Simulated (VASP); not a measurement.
# KF (P2_1/m) in VASP: single point with PBE

Aim: the single point of KF with PBE.

Everything below comes from runs of VASP 6.6.1. Logs are shortened: lines on timing, memory, paths and dates and some standing lists are left out, and cuts for length are marked.

### Step 1. The cell of the first run

Symmetry: P2_1/m, No. 11, monoclinic system. Conventional cell: a = 4.408 Å, b = 5.271 Å, c = 4.486 Å, α = 90.00°, β = 118.27°, γ = 90.00°. K (site symmetry m) has 5 F at 2.59 to 2.64 Å within 3.4 Å. F (site symmetry m) has 5 K at 2.59 to 2.64 Å within 3.4 Å.

### Step 2. Single point, PBE (shear xy strain +4.0%)

File INCAR:

```
SYSTEM = KF
ALGO = Normal ; EDIFF = 1E-6
ENCUT = 520 ; GGA = PE
ISIF = 2 ; ISMEAR = -1
LASPH = .True. ; LCHARG = .False.
LREAL = .False. ; LWAVE = .False.
NBANDS = 24 ; NELM = 100
PREC = Accurate ; SIGMA = 0.02
```

File KPOINTS:

```
k-points
0
Gamma
  6 6 6
  0 0 0
```

File POSCAR:

```
KF
1.0
    4.4850022171      0.0897000443      0.0000000000
   -2.1648185914      3.8392758339      0.0000000000
    0.0000000000      0.0000000000      5.2712956397
K F
2 2
Direct
    0.3274754743      0.6669933295     -0.0625000000
    0.6725245257      0.3330066705      0.4375000000
    0.3282751468      0.6668491233      0.4375000000
    0.6717248532      0.3331508767      0.9375000000
```

Potentials or basis: VASP PAW PBE potentials, release 64 (K_sv, F).

Run with:

```sh
$ cat potpaw_PBE.64/K_sv/POTCAR potpaw_PBE.64/F/POTCAR > POTCAR
$ mpirun -np 1 vasp_std > vasp.out
```

OUTCAR:

```text
SYSTEM = KF
   EDIFF = 1E-6
   ENCUT = 520
   GGA = PE
   ISIF = 2
   ISMEAR = -1
   LASPH = .True.
   LREAL = .False.
   NELM = 100
   PREC = Accurate

 ion  position               nearest neighbor table
   1  0.327  0.667  0.938-   4 2.59   4 2.59   4 2.59   3 2.64   3 2.64   2 3.69   2 3.69   2 3.70
                             2 3.70   2 3.70   2 3.70
   2  0.673  0.333  0.438-   3 2.59   3 2.59   3 2.59   4 2.64   4 2.64   1 3.69   1 3.69   1 3.70
                             1 3.70   1 3.70   1 3.70
   3  0.328  0.667  0.438-   2 2.59   2 2.59   2 2.59   1 2.64   1 2.64
   4  0.672  0.333  0.938-   1 2.59   1 2.59   1 2.59   2 2.64   2 2.64

  Warning from LATTYP: Monoclinic adjustment (A1->A3, A2->A1, A3->A2)!
  LATTYP: Found a simple monoclinic cell.
 ALAT       =     4.4075478968
 B/A-ratio  =     1.1959701320
 C/A-ratio  =     1.0177766034
 COS(beta)  =    -0.4736455830

  Lattice vectors:

 A1 = (  -2.1648185914,   3.8392758339,   0.0000000000)
 A2 = (   0.0000000000,   0.0000000000,   5.2712956397)
 A3 = (   4.4850022171,   0.0897000443,   0.0000000000)

Analysis of symmetry for initial positions (statically):
=====================================================================
 Subroutine PRICEL returns:
 Original cell was already a primitive cell.

 Routine SETGRP: Setting up the symmetry group for a
 simple monoclinic supercell.

 Subroutine GETGRP returns: Found  4 space group operations
 (whereof  1 operations were pure point group operations)
 out of a pool of  4 trial point group operations.

The static configuration has the point symmetry C_1 .
 The point group associated with its full space group is C_2h.

Analysis of symmetry for dynamics (positions and initial velocities):
=====================================================================
 Subroutine PRICEL returns:
 Original cell was already a primitive cell.

 Routine SETGRP: Setting up the symmetry group for a
 simple monoclinic supercell.

 Subroutine GETGRP returns: Found  4 space group operations
 (whereof  1 operations were pure point group operations)
 out of a pool of  4 trial point group operations.

The dynamic configuration has the point symmetry C_1 .
 The point group associated with its full space group is C_2h.

 Subroutine INISYM returns: Found  4 space group operations
 (whereof  1 operations are pure point group operations),
 and found     1 'primitive' translations

----------------------------------------------------------------------------------------

                                     Primitive cell

  volume of cell :      91.7909

[... 90 lines left out ...]
   ENCUT  =  520.0 eV  38.22 Ry    6.18 a.u.   8.34  8.20  9.80*2*pi/ulx,y,z
   NELM   =    100;   NELMIN=  2; NELMDL= -5     # of ELM steps
   EDIFF  = 0.1E-05   stopping-criterion for ELM
   LREAL  =      F    real-space projection
   EDIFFG = 0.1E-04   stopping-criterion for IOM
   NSW    =      0    number of steps for IOM
   IBRION =     -1    ionic relax: 0-MD 1-quasi-New 2-CG
   NFREE  =      0    steps in history (QN), initial steepest desc. (CG)
   ISIF   =      2    stress and relaxation
   ISYM   =      2    0-nonsym 1-usesym 2-fastsym
   POTIM  = 0.5000    time-step for ionic-motion
   TEBEG  =    0.0;   TEEND  =   0.0 temperature during run
   PSTRESS=    0.0 pullay stress
   NELECT =      32.0000    total number of electrons
   NUPDOWN=      -1.0000    fix difference up-down
   EMIN   =  10.00;   EMAX   =-10.00  energy-range for DOS
   EFERMI =   0.00;   METHOD = LEGACY
   ISMEAR =    -1;   SIGMA  =   0.02  broadening in eV -4-tet -1-fermi 0-gaus
   EFERMI_NEDOS =   21; number of points for ismear=-14 and -15
   IALGO  =     38    algorithm
   IMIX   =      4    mixing-type and parameters
     AMIX     =   0.40;   BMIX     =  1.00
     AMIX_MAG =   1.60;   BMIX_MAG =  1.00
  volume/ion in A,a.u.               =      22.95       154.86
  Fermi-wavevector in a.u.,A,eV,Ry     =   1.152192  2.177328 18.062374  1.327547
  Thomas-Fermi vector in A             =   2.288845
   LORBIT       =      0    0 simple, 1 ext, 2 COOP (PROOUT), +10 PAW based schemes
   GGA     = PE    functional components
[... 5 lines left out ...]
 non-spin polarized calculation
  energy-cutoff  :      520.00
  volume of cell :       91.79
 maximum number of plane-waves:      2496
 NGX is ok and might be reduce to    36

 number of electron      31.9999993 magnetization

 Free energy of the ion-electron system (eV)
  ---------------------------------------------------
  ext. energy  EPLUGINS =         0.00000000
  ---------------------------------------------------
  free energy    TOTEN  =       -16.43359740 eV

  energy without entropy =      -16.43359740  energy(sigma->0) =      -16.43359740

 E-fermi :  -2.8351     XC(G=0):  -7.4173

 val. band max:       -3.3241127426   @ k =   0.0000   0.0000   0.0000
 cond. band min:       2.0413764322   @ k =   0.0000   0.0000   0.0000
 fundamental gap:      5.3654891748
 Fermi energy:        -2.8351480422

 k-point     1 :       0.0000    0.0000    0.0000
  band No.  band energies     occupation
      1     -29.5193      2.00000
      2     -29.4056      2.00000
      3     -22.0129      2.00000
      4     -21.9903      2.00000
      5     -13.2909      2.00000
      6     -13.0780      2.00000
[... 637 lines left out ...]
     23       8.1359      0.00000
     24       8.4243      0.00000

 [... further k-points ...]

------------------------ aborting loop because EDIFF is reached ----------------------------------------

  FORCE on cell =-STRESS in cart. coord.  units (eV):
  Direction    XX          YY          ZZ          XY          YZ          ZX
  --------------------------------------------------------------------------------------
  -------------------------------------------------------------------------------------
  Total        0.6164492      0.6302952      0.8953049     -0.0283396      0.0000000      0.0000000
  in kB       10.7599015     11.0015787     15.6272284     -0.4946573      0.0000000      0.0000000
  external PRESSURE =      12.4629029 kB  Pullay stress =       0.0000000 kB

 VOLUME and BASIS-vectors are now :
 -----------------------------------------------------------------------------
  energy-cutoff  :      520.00
  volume of cell :       91.79
      direct lattice vectors                 reciprocal lattice vectors
     4.485002217  0.089700044  0.000000000     0.220478940  0.124319515  0.000000000
    -2.164818591  3.839275834  0.000000000    -0.005151224  0.257561211  0.000000000
     0.000000000  0.000000000  5.271295640     0.000000000  0.000000000  0.189706681

 POSITION                                       TOTAL-FORCE (eV/Angst)
 -----------------------------------------------------------------------------------
      0.02481      2.59015      4.94184        -0.002168      0.000376      0.000000
      2.29537      1.33883      2.30619         0.002168     -0.000376     -0.000000
      0.02871      2.58966      2.30619        -0.000562      0.000391      0.000000
      2.29148      1.33931      4.94184         0.000562     -0.000391      0.000000
 -----------------------------------------------------------------------------------
    total drift:                                0.000000     -0.000000      0.000000

  FREE ENERGIE OF THE ION-ELECTRON SYSTEM (eV)
  ---------------------------------------------------
  free  energy   TOTEN  =       -16.4335973952 eV

  energy  without entropy=      -16.4335973952  energy(sigma->0) =      -16.43359740
```

stdout:

```text
POSCAR found type information on POSCAR K F
 POSCAR found :  2 types and       4 ions
 scaLAPACK will be used
 LDA part: xc-table for (Slater+PW92), standard interpolation
 POSCAR, INCAR and KPOINTS ok, starting setup
 FFT: planning ... GRIDC
 FFT: planning ... GRID_SOFT
 FFT: planning ... GRID
 WAVECAR not read
 entering main loop
```

Wall time 80 s (1 thread of Intel Xeon Platinum 8488C (Sapphire Rapids), shared host); peak memory 0.29 GiB.

What came out:

```yaml
Free_energy: -16.4336 eV
Pressure: 1.2 GPa
Band_gap_on_the_k_mesh: 5.37 eV
```

Forces on the atoms (eV/Å):
```
K   -0.002  0.000  0.000
K    0.002  0.000  0.000
F   -0.001  0.000  0.000
F    0.001  0.000  0.000
```

Levels at points of the mesh, in eV from the valence-band top:
```csv
k point,band 13,band 14,band 15,band 16,band 17,band 18,band 19,band 20
"(0.00, 0.00, 0.00)",-0.31,-0.30,-0.16,0.00,5.37,9.88,10.39,10.60
"(0.50, 0.00, 0.00)",-0.19,-0.14,-0.12,-0.09,7.26,8.94,9.00,9.71
"(0.00, 0.50, 0.00)",-0.19,-0.13,-0.12,-0.09,7.33,8.88,9.11,9.59
"(0.50, 0.50, 0.00)",-0.19,-0.13,-0.11,-0.09,7.39,8.81,9.22,9.47
"(0.00, 0.00, 0.50)",-0.34,-0.34,-0.33,-0.33,6.99,6.99,10.80,10.80
"(0.50, 0.00, 0.50)",-0.31,-0.31,-0.18,-0.18,7.99,7.99,10.57,10.57
"(0.00, 0.50, 0.50)",-0.31,-0.31,-0.18,-0.18,8.03,8.03,10.68,10.68
"(0.50, 0.50, 0.50)",-0.30,-0.30,-0.18,-0.18,8.06,8.06,10.81,10.81
```

Caveat: the cell differs from its parent crystal (shear xy strain +4.0%); the structure was generated, so it needn't be the stable form of KF.
